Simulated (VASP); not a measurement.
Write the native input for VASP 6.6.1 that does the following.

* Task: single point
* Functional: PBEsol
* Potentials or basis: VASP PAW PBE potentials, release 64 (Co)
* Cutoff: 520 eV
* k mesh: 17 × 17 × 17
* Occupations: fermi-dirac, width 0.136057 eV
* Spin: no spin polarisation
* Dipole correction: no
* Further INCAR settings: ALGO = Normal; EDIFF = 1e-06; NBANDS = 10

The structure of Co lies in POSCAR:

```
Co
1.0
   -1.3629301731      1.3629301731      1.3629301731
    1.3629301731     -1.3629301731      1.3629301731
    1.3629301731      1.3629301731     -1.3629301731
Co
1
Direct
    0.0000000000      0.0000000000      0.0000000000
```

These files were run (other wordings do the same):

INCAR

```
SYSTEM = Co
ALGO = Normal ; EDIFF = 1E-6
ENCUT = 520 ; GGA = PS
ISIF = 2 ; ISMEAR = -1
LASPH = .True. ; LCHARG = .True.
LELF = .True. ; LREAL = .False.
LVHAR = .True. ; LWAVE = .False.
NBANDS = 10 ; NELM = 80
PREC = Accurate ; SIGMA = 0.13605693000000002
```

KPOINTS

```
k-points
0
Gamma
  17 17 17
  0 0 0
```

Potentials or basis: VASP PAW PBE potentials, release 64 (Co).

Command:

```console
$ cat potpaw_PBE.64/Co/POTCAR > POTCAR
$ mpirun -np 1 vasp_std > vasp.out
```

It gave:

| Property | Result |
| --- | --- |
| Pressure | 0.0 GPa |

Caveat: the PAW data sets were made with another functional, which shifts forces and pressure a little; the run has no spin polarisation.

It took 29 s on 1 thread of AMD EPYC 7R13, on a shared host, peak memory 0.1 GiB.
